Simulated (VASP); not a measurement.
Cs: relaxation of cell and atoms with PBE

Crystal: Cs.

```xyz
1
Lattice="0.0000 3.1025 3.1025 3.1025 0.0000 3.1025 3.1025 3.1025 0.0000" Properties=species:S:1:pos:R:3 pbc="T T T"
Cs    0.0000    0.0000    0.0000
```

This isn't the form of Cs at room conditions, which is bcc.

```json
{
  "Program": "VASP 6.6.1",
  "Task": "relaxation of cell and atoms",
  "Functional": "PBE",
  "Potentials or basis": "VASP PAW PBE potentials, release 64 (Cs_sv)",
  "Cutoff": "600 eV",
  "k mesh": "11 × 11 × 11",
  "Occupations": "fermi-dirac, width 0.08 eV",
  "Spin": "no spin polarisation",
  "Target pressure": "3.3 GPa",
  "Dipole correction": "no",
  "Further INCAR settings": "ALGO = Normal; EDIFF = 1e-06; IBRION = 2; EDIFFG = -0.005; NSW = 32; ISIF = 3"
}
```

```yaml
Relaxed_volume: 59.92 Å³/atom
Relaxed_cell: a = 4.392 Å, b = 4.392 Å, c = 4.392 Å, α = 60.00°, β = 60.00°, γ = 60.00°
Space_group_after_relaxing_to_0.1_Å: Fm-3m (No. 225)
Energy_change_on_relaxing_the_run_minimises_the_enthalpy: -4.0 meV/atom
Ionic_steps: 3
Pressure_after_relaxing: 3.3 GPa
Band_gap_on_the_k_mesh: zero (an odd number of electrons rules out a gap without spin polarisation)
```

Step by step:
```tsv
step	energy change (eV)	largest force (eV/Å)	pressure (GPa)	volume (Å³)
1	0.0000	0.0000	3.34	59.73
2	-0.0024	0.0000	3.31	59.84
3	-0.0040	0.0000	3.31	59.92
```

Final structure:
```
CELL_PARAMETERS angstrom
0.00000 3.10588 3.10588
3.10588 0.00000 3.10588
3.10588 3.10588 0.00000
ATOMIC_POSITIONS crystal
Cs 0.00000 0.00000 0.00000
```

Levels at points of the mesh, in eV from the Fermi level:
```
           k point  band 3  band 4  band 5  band 6  band 7  band 8
(0.00, 0.00, 0.00)  -10.14  -10.14   -2.14    2.76    2.76    2.76
```

It took 16 s on 1 thread of Intel(R) Xeon(R) 6975P-C (Granite Rapids), on a shared host, peak memory 0.22 GiB.

Caveat: the cell is relaxed towards a set pressure, so the run minimises the enthalpy, not the energy; spin-orbit coupling is left out, which moves the levels of the heavy elements.
